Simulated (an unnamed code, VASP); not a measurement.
## BN: VASP beside the unnamed code

```xyz
2
Lattice="2.2670 0.0000 0.0000 0.0000 2.2670 0.0000 0.0000 0.0000 3.6269" Properties=species:S:1:pos:R:3 pbc="T T T"
B     1.1335    1.1335    0.0000
N     0.0000    0.0000    0.0000
```

Alike in both runs: task relaxation of cell and atoms; functional PBEsol; k mesh 24 × 24 × 16; occupations gaussian, width 0.1 eV; no spin polarisation.

```csv
,VASP,unnamed code
version,VASP 6.6.1,unnamed code
potentials or method,"VASP PAW PBE potentials, release 64 (B, N)","scalar-relativistic, plane waves, PAW"
plane-wave cutoff (eV),600,420
valence electrons in the cell,8,8
```

```csv
,VASP,unnamed code,unnamed code less VASP
"gap on the k mesh at the Fermi level, each at its own relaxed structure (eV)",none,none,-
relaxed volume (Å³/atom),9.34,9.43,+0.093
relaxed length of the cell vector where the two differ most in proportion (Å),3.626,3.664,+0.0378
```

VASP's potentials were made for PBE, not for PBEsol. A gap of «none» marks a metal or a gap that the smearing closes.

How long it took:

- unnamed code: 54 s of wall time on 1 thread of an Arm Neoverse V2, started by `dft run input.yaml --threads 1 --pin off --max-ram 3072MiB --backend cpu --events-out ev --progress --plain --runs-dir out`.

Each run was timed once on a shared host, so it is rough. The unnamed code's time covers its whole relaxation, of 7 steps. The unnamed code was a development build.
